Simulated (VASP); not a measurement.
# LiH5 (P6mm) in VASP: relaxation of cell and atoms with PBE

Aim: the relaxation of cell and atoms of LiH5 with PBE.

Program: VASP 6.6.1. These are calculated values, not measurements. Logs are shortened: lines on timing, memory, paths and dates and some standing lists are left out, and cuts for length are marked.

## 1. The cell of the first run

The structure is hexagonal, space group P6mm (No. 183). Conventional cell: a = 4.258 Å, b = 4.258 Å, c = 3.312 Å, α = 90.00°, β = 90.00°, γ = 120.00°. Within 3.4 Å of Li (site symmetry 6mm) lie 18 H at 2.47 to 2.93 Å and 2 Li at 3.31 Å. Within 2.6 Å of H (site symmetry 3m) lie 9 H at 1.94 to 2.46 Å and 3 Li at 2.47 Å. H (site symmetry 2mm) has 8 H at 1.94 to 2.19 Å and 2 Li at 2.49 Å within 2.6 Å.

## 2. Relaxation of cell and atoms, PBE

Input file INCAR:

```
SYSTEM = LiH5
PREC     = Accurate       ! precision mode
ENCUT    = 1230           ! plane-wave cutoff, eV
EDIFF    = 1E-7           ! SCF threshold, eV
ISMEAR   = 0              ! smearing method
SIGMA    = 0.1            ! smearing width, eV
LREAL    = .FALSE.        ! projectors in reciprocal space
LASPH    = .TRUE.         ! aspherical terms in the spheres
NELM     = 120            ! most SCF steps
ALGO     = Normal         ! electronic algorithm
ISIF     = 3              ! what is computed and relaxed
LWAVE    = .FALSE.        ! write WAVECAR
LCHARG   = .FALSE.        ! write CHGCAR
GGA      = PE             ! functional
IBRION   = 2              ! ionic algorithm
NSW      = 90             ! ionic steps
EDIFFG   = -0.04          ! ionic threshold
GGA_COMPAT= .FALSE.      
NELMIN   = 4
```

Input file KPOINTS:

```
regular mesh
0
G
  6 6 6
  0 0 0
```

Input file POSCAR:

```
LiH5
1.0
    4.2582567000      0.0000000000      0.0000000000
   -2.1291283500      3.6877584800      0.0000000000
    0.0000000000      0.0000000000      3.3116752400
Li H
1 5
Direct
    0.0000000000      0.0000000000      0.0739180000
    0.3333333300      0.6666666700      0.0140397600
    0.6666666700      0.3333333300      0.0140397600
    0.5000000000      0.0000000000      0.4660008200
    0.5000000000      0.5000000000      0.4660008200
    0.0000000000      0.5000000000      0.4660008200
```

Potentials or basis: VASP PAW PBE potentials, release 64 (Li_sv, H_h).

Launch:

```console
$ cat potpaw_PBE.64/Li_sv/POTCAR potpaw_PBE.64/H_h/POTCAR > POTCAR
$ mpirun -np 1 vasp_std > vasp.out
```

OUTCAR:

```text
SYSTEM = LiH5
   PREC = Accurate
   ENCUT = 1230
   EDIFF = 1E-7
   ISMEAR = 0
   LREAL = .FALSE.
   LASPH = .TRUE.
   NELM = 120
   ISIF = 3
   GGA = PE
   IBRION = 2
   NSW = 90
   EDIFFG = -0.04
   NELMIN = 4

 ion  position               nearest neighbor table
   1  0.000  0.000  0.074-
   2  0.333  0.667  0.014-
   3  0.667  0.333  0.014-
   4  0.500  0.000  0.466-
   5  0.500  0.500  0.466-
   6  0.000  0.500  0.466-

  LATTYP: Found a hexagonal cell.
 ALAT       =     4.2582567000
 C/A-ratio  =     0.7777068113

  Lattice vectors:

 A1 = (   4.2582567000,   0.0000000000,   0.0000000000)
 A2 = (  -2.1291283500,   3.6877584800,   0.0000000000)
 A3 = (   0.0000000000,   0.0000000000,   3.3116752400)

Analysis of symmetry for initial positions (statically):
=====================================================================
 Subroutine PRICEL returns:
 Original cell was already a primitive cell.

 Routine SETGRP: Setting up the symmetry group for a
 hexagonal supercell.

 Subroutine GETGRP returns: Found 12 space group operations
 (whereof 12 operations were pure point group operations)
 out of a pool of 24 trial point group operations.

The static configuration has the point symmetry C_6v.

Analysis of symmetry for dynamics (positions and initial velocities):
=====================================================================
 Subroutine PRICEL returns:
 Original cell was already a primitive cell.

 Routine SETGRP: Setting up the symmetry group for a
 hexagonal supercell.

 Subroutine GETGRP returns: Found 12 space group operations
 (whereof 12 operations were pure point group operations)
 out of a pool of 24 trial point group operations.

The dynamic configuration has the point symmetry C_6v.

 Subroutine INISYM returns: Found 12 space group operations
 (whereof 12 operations are pure point group operations),
 and found     1 'primitive' translations

----------------------------------------------------------------------------------------

                                     Primitive cell

  volume of cell :      52.0046

  direct lattice vectors                    reciprocal lattice vectors
     4.258256700  0.000000000  0.000000000     0.234837886  0.135583716  0.000000000
    -2.129128350  3.687758480  0.000000000     0.000000000  0.271167433  0.000000000
     0.000000000  0.000000000  3.311675240     0.000000000  0.000000000  0.301961976

  length of vectors
     4.258256700  4.258256702  3.311675240     0.271167433  0.271167433  0.301961976

  position of ions in fractional coordinates (direct lattice)
     0.000000000  0.000000000  0.073918000
     0.333333330  0.666666670  0.014039760
     0.666666670  0.333333330  0.014039760
     0.500000000  0.000000000  0.466000820
     0.500000000  0.500000000  0.466000820
     0.000000000  0.500000000  0.466000820

  ion indices of the primitive-cell ions
   primitive index   ion index
                 1           1
                 2           2
                 3           3
                 4           4
                 5           5
                 6           6

----------------------------------------------------------------------------------------

 KPOINTS: regular mesh

Automatic generation of k-mesh.
 Grid dimensions read from file:
 generate k-points for:    6    6    6

 Generating k-lattice:

  Cartesian coordinates                     Fractional coordinates (reciprocal lattice)
     0.039139648  0.022597286  0.000000000     0.166666667  0.000000000  0.000000000
     0.000000000  0.045194572  0.000000000     0.000000000  0.166666667  0.000000000
     0.000000000  0.000000000  0.050326996     0.000000000  0.000000000  0.166666667

  Length of vectors
     0.045194572  0.045194572  0.050326996

  Shift w.r.t. Gamma in fractional coordinates (k-lattice)
     0.000000000  0.000000000  0.000000000

 Subroutine IBZKPT returns following result:
 ===========================================

 Found     28 irreducible k-points:

 Following reciprocal coordinates:
            Coordinates               Weight
  0.000000  0.000000  0.000000      1.000000
  0.166667 -0.000000  0.000000      6.000000
  0.333333  0.000000  0.000000      6.000000
  0.500000 -0.000000  0.000000      3.000000
  0.166667  0.166667  0.000000      6.000000
  0.333333  0.166667  0.000000     12.000000
[... 16 lines left out ...]
  0.166667 -0.000000  0.500000      6.000000
  0.333333  0.000000  0.500000      6.000000
 [... further k-points ...]
   k-points           NKPTS =     28   k-points in BZ     NKDIM =     28   number of bands    NBANDS=      8
   number of dos      NEDOS =    301   number of ions     NIONS =      6
   total plane-waves  NPLWV = 100000
   dimension x,y,z NGX =    50 NGY =   50 NGZ =   40
   dimension x,y,z NGXF=   100 NGYF=  100 NGZF=   80
   ions per type =               1   5
   NGX,Y,Z   is equivalent  to a cutoff of  19.52, 19.52, 20.08 a.u.
   NGXF,Y,Z  is equivalent  to a cutoff of  39.04, 39.04, 40.16 a.u.
 SYSTEM =  LiH5
   PREC   = accura    normal or accurate (medium, high low for compatibility)
   ISTART =      0    job   : 0-new  1-cont  2-samecut
   ICHARG =      2    charge: 1-file 2-atom 10-const
   ISPIN  =      1    spin polarized calculation?
   LNONCOLLINEAR =      F non collinear calculations
   LSORBIT =      F    spin-orbit coupling
   LASPH  =      T    aspherical Exc in radial PAW
   ENCUT  = 1230.0 eV  90.40 Ry    9.51 a.u.  12.18 12.18  9.47*2*pi/ulx,y,z
   NELM   =    120;   NELMIN=  4; NELMDL= -5     # of ELM steps
   EDIFF  = 0.1E-06   stopping-criterion for ELM
   LREAL  =      F    real-space projection
   EDIFFG = -.4E-01   stopping-criterion for IOM
   NSW    =     90    number of steps for IOM
   IBRION =      2    ionic relax: 0-MD 1-quasi-New 2-CG
   NFREE  =      1    steps in history (QN), initial steepest desc. (CG)
   ISIF   =      3    stress and relaxation
   ISYM   =      2    0-nonsym 1-usesym 2-fastsym
   POTIM  = 0.5000    time-step for ionic-motion
   TEBEG  =    0.0;   TEEND  =   0.0 temperature during run
   PSTRESS=    0.0 pullay stress
   NELECT =       8.0000    total number of electrons
   NUPDOWN=      -1.0000    fix difference up-down
   EMIN   =  10.00;   EMAX   =-10.00  energy-range for DOS
   EFERMI =   0.00;   METHOD = LEGACY
   ISMEAR =     0;   SIGMA  =   0.10  broadening in eV -4-tet -1-fermi 0-gaus
   EFERMI_NEDOS =   21; number of points for ismear=-14 and -15
   IALGO  =     38    algorithm
   IMIX   =      4    mixing-type and parameters
     AMIX     =   0.40;   BMIX     =  1.00
     AMIX_MAG =   1.60;   BMIX_MAG =  1.00
  volume/ion in A,a.u.               =       8.67        58.49
  Fermi-wavevector in a.u.,A,eV,Ry     =   0.877184  1.657638 10.469032  0.769452
  Thomas-Fermi vector in A             =   1.997098
   LORBIT       =      0    0 simple, 1 ext, 2 COOP (PROOUT), +10 PAW based schemes
   GGA     = PE    functional components
   LHFCALC =     F    Hartree Fock is set to
   AEXX    =    0.0000 exact exchange contribution
   IVDW    =     0    specifies the selected vdW correction
   LEPSILON=     F    determine dielectric tensor
   LRPA    =     F    only Hartree local field effects (RPA)
 conjugate gradient relaxation of ions
 non-spin polarized calculation
 Gauss-broadening in eV      SIGMA  =   0.10
  energy-cutoff  :     1230.00
  volume of cell :       52.00
 maximum number of plane-waves:      5131
 NGX is ok and might be reduce to    50

--------------------------------------- Ionic step        1  -------------------------------------------

 number of electron       8.0000001 magnetization

 Free energy of the ion-electron system (eV)
  ---------------------------------------------------
  ext. energy  EPLUGINS =         0.00000000
  ---------------------------------------------------
  free energy    TOTEN  =       -12.04464507 eV

  energy without entropy =      -12.03264463  energy(sigma->0) =      -12.03864485

------------------------ aborting loop because EDIFF is reached ----------------------------------------

  FORCE on cell =-STRESS in cart. coord.  units (eV):
  Direction    XX          YY          ZZ          XY          YZ          ZX
  --------------------------------------------------------------------------------------
  -------------------------------------------------------------------------------------
  Total       -3.9377413     -3.9377413     -5.6145975      0.0000000     -0.0000000      0.0000000
  in kB     -121.3153379   -121.3153381   -172.9765208      0.0000000     -0.0000000      0.0000000
  external PRESSURE =    -138.5357323 kB  Pullay stress =       0.0000000 kB
[... 913 lines left out ...]
 k-point    24 :       0.3333    0.0000    0.5000
  band No.  band energies     occupation
      1     -45.0364      2.00000
      2      -4.7655      2.00000
      3      -0.8388      2.00000
      4       4.3236      0.00000
      5       5.2784      0.00000
      6       6.5827      0.00000
      7       9.5195      0.00000
      8      11.2345      0.00000

 [... further k-points ...]

[... ionic steps 4 to 23 ...]

--------------------------------------- Ionic step       24  -------------------------------------------

 number of electron       8.0000000 magnetization

------------------------ aborting loop because EDIFF is reached ----------------------------------------

  FORCE on cell =-STRESS in cart. coord.  units (eV):
  Direction    XX          YY          ZZ          XY          YZ          ZX
  --------------------------------------------------------------------------------------
  -------------------------------------------------------------------------------------
  Total       -0.6101502     -0.6101502      0.1976643      0.0000000      0.0000000      0.0000000
  in kB      -25.1646651    -25.1646651      8.1523479      0.0000000      0.0000000      0.0000000
  external PRESSURE =     -14.0589941 kB  Pullay stress =       0.0000000 kB
[... 65 lines left out ...]
  energy  without entropy=      -16.1062602378  energy(sigma->0) =      -16.10698195

--------------------------------------- Ionic step       26  -------------------------------------------

 number of electron       8.0000001 magnetization

 Free energy of the ion-electron system (eV)
  ---------------------------------------------------
  ext. energy  EPLUGINS =         0.00000000
  ---------------------------------------------------
  free energy    TOTEN  =       -16.10972770 eV

  energy without entropy =      -16.10828560  energy(sigma->0) =      -16.10900665

 E-fermi :   1.3908     XC(G=0):  -8.1525

 val. band max:        1.1361645686   @ k =   0.0000   0.0000   0.3333
 cond. band min:       1.4213857815   @ k =   0.1667  -0.0000   0.5000
 fundamental gap:      0.2852212130
 Fermi energy:         1.3907771425

 k-point     1 :       0.0000    0.0000    0.0000
  band No.  band energies     occupation
      1     -46.6200      2.00000
      2     -10.2577      2.00000
      3      -1.0947      2.00000
      4       0.0823      2.00000
      5       0.0823      2.00000
      6       5.4037      0.00000
      7       5.4037      0.00000
      8       6.5781      0.00000
[... 286 lines left out ...]
  FREE ENERGIE OF THE ION-ELECTRON SYSTEM (eV)
  ---------------------------------------------------
  free  energy   TOTEN  =       -16.1097277035 eV

  energy  without entropy=      -16.1082855964  energy(sigma->0) =      -16.10900665

 reached required accuracy - stopping structural energy minimisation
```

Wall time 17 min (1 thread of Intel Xeon Platinum 8259CL at 2.50GHz (Skylake/Cascade Lake), shared host); peak memory 0.33 GiB.

What came out:

```yaml
Free_energy: -16.1097 eV
Relaxed_volume: 6.38 Å³/atom
Relaxed_cell: a = 4.045 Å, b = 4.045 Å, c = 2.701 Å, α = 90.00°, β = 90.00°, γ = 120.00°
Space_group_after_relaxing_to_0.1_Å: P6mm (No. 183)
Pressure_after_relaxing: -0.1 GPa
Largest_force_after_relaxing: 0.017 eV/Å
Band_gap_on_the_k_mesh: zero (bands 4 and 5 overlap by 1.50 eV)
```

Forces in eV/Å, atoms in the order of the input:
```
Li   0.000  0.000 -0.017
H    0.000  0.000 -0.014
H    0.000  0.000 -0.014
H    0.000  0.000  0.015
H    0.000  0.000  0.015
H    0.000  0.000  0.015
```

Final structure:
```yaml
crystal:
  lattice:
    - [4.04514, 0.00000, 0.00000]
    - [-2.02257, 3.50319, 0.00000]
    - [0.00000, 0.00000, 2.70078]
  atoms:
    - { symbol: Li, position: [0.00000, 0.00000, 0.80178] }
    - { symbol: H, position: [0.33333, 0.66667, 0.34107] }
    - { symbol: H, position: [0.66667, 0.33333, 0.34107] }
    - { symbol: H, position: [0.50000, 0.00000, 0.33869] }
    - { symbol: H, position: [0.50000, 0.50000, 0.33869] }
    - { symbol: H, position: [0.00000, 0.50000, 0.33869] }
```

Levels at points of the mesh, in eV from the Fermi level:
```tsv
k point	band 1	band 2	band 3	band 4	band 5	band 6	band 7	band 8
(0.00, 0.00, 0.00)	-48.01	-11.65	-2.49	-1.31	-1.31	4.01	4.01	5.19
(0.50, 0.00, 0.00)	-48.01	-9.99	-7.99	-2.36	0.90	7.45	8.24	8.43
(0.00, 0.00, 0.50)	-47.99	-10.12	-1.21	0.19	0.19	0.42	4.92	8.72
(0.50, 0.00, 0.50)	-47.99	-8.36	-6.51	-0.39	1.88	1.91	4.14	6.98
```

Caveat: the volume moved by over 15 % at a fixed basis, so the end points are rough.

The gap in the log of VASP goes by the Fermi energy; the results here count the filled bands.